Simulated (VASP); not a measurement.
Crystal: GaSb.

```
Ga Sb
1.0
    -0.11602    3.07280    3.07280
     3.07280   -0.11602    3.07280
     3.07280    3.07280   -0.11602
Ga Sb
1 1
Direct
  0.99750 0.99750 0.99750
  0.25250 0.25250 0.25250
```

This cell differs from its parent crystal: epitaxial 111 strain +4.0%.

Base run:

| Item | Value |
| --- | --- |
| Program | VASP 6.6.1 |
| Functional | r2SCAN |
| Potentials or basis | VASP PAW PBE potentials, release 64 (Ga_d, Sb) |
| Cutoff | 520 eV |
| k mesh | 8 × 8 × 8 |
| Occupations | fermi-dirac, width 0.02 eV |
| Spin | no spin polarisation |

Its results: band gap on the k mesh 0.11 eV, indirect (least direct gap 0.40 eV); pressure -2.7 GPa; largest force 0.005 eV/Å.

Q: The run is repeated on the same cell with these changes: functional from r2SCAN to PBE; cutoff from 520 eV to 500 eV. What comes out?

A: Band gap on the k mesh zero (band 9 reaches 4.13 eV, above the bottom of band 10 at 4.02 eV); pressure -0.8 GPa; largest force 0.065 eV/Å.

r2SCAN gives the wider gap, since meta-GGAs in the generalised Kohn-Sham scheme recover part of the derivative discontinuity.

Caveats: spin-orbit coupling is left out, which moves the levels of the heavy elements; the PAW data sets were made with another functional, which shifts forces and pressure a little (some runs).

A k mesh can miss the band edges.

Wall time of the runs with 2 atoms in the input: PBE single point, 62 s on one MPI rank of Intel Xeon 8259CL; r2SCAN single point, 95 s on one MPI rank of Intel Xeon Platinum 8259CL (Skylake/Cascade Lake). Launch command: `mpirun -np 1 vasp_std > vasp.out`. Each time covers all that its run computed. The hosts were shared with other jobs.
